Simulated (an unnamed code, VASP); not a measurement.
**NaCl in VASP and in the unnamed code**

```
Na Cl
1.0
     0.00000    2.85104    2.85104
     2.85104    0.00000    2.85104
     2.85104    2.85104    0.00000
Na Cl
1 1
Direct
  0.00000 0.00000 0.00000
  0.50000 0.50000 0.50000
```

Alike in both runs: functional PBE; k mesh 8 × 8 × 8; occupations gaussian, width 0.02 eV; no spin polarisation.

The unnamed code relaxed the structure, and its values are those at the end. VASP's run is a single point on that final structure, the one shown.

|  | VASP | unnamed code |
| --- | --- | --- |
| version | VASP 6.6.1 | unnamed code |
| potentials or method | VASP PAW PBE potentials, release 64 (Na_pv, Cl), cutoff 500 eV | scalar-relativistic, plane waves, PAW |
| valence electrons in the cell | 14 | 16 |

```tsv
	VASP	unnamed code	unnamed code less VASP
gap on the k mesh at the Fermi level (eV)	4.98	4.98	+0.001
least direct gap on the mesh (eV)	4.98	4.98	+0.001
pressure (GPa)	-0.1	-0.1	+0.05
```

VASP's potentials hold 14 valence electrons a cell and the unnamed code's 16, so a difference there can come from the potentials and not from the codes.

Run times:

- unnamed code: 2.6 s of wall time on 1 thread (processor not recorded), started by `dft run input.yaml --threads 1 --pin off --max-ram 1331MiB --backend cpu --events-out ev --progress --plain --runs-dir out`.

Each time is that of a single run on a host shared with other jobs, which can slow it. The unnamed code's time covers its whole relaxation, of 2 steps. The unnamed code was a development build. These times show the scale of the cost.
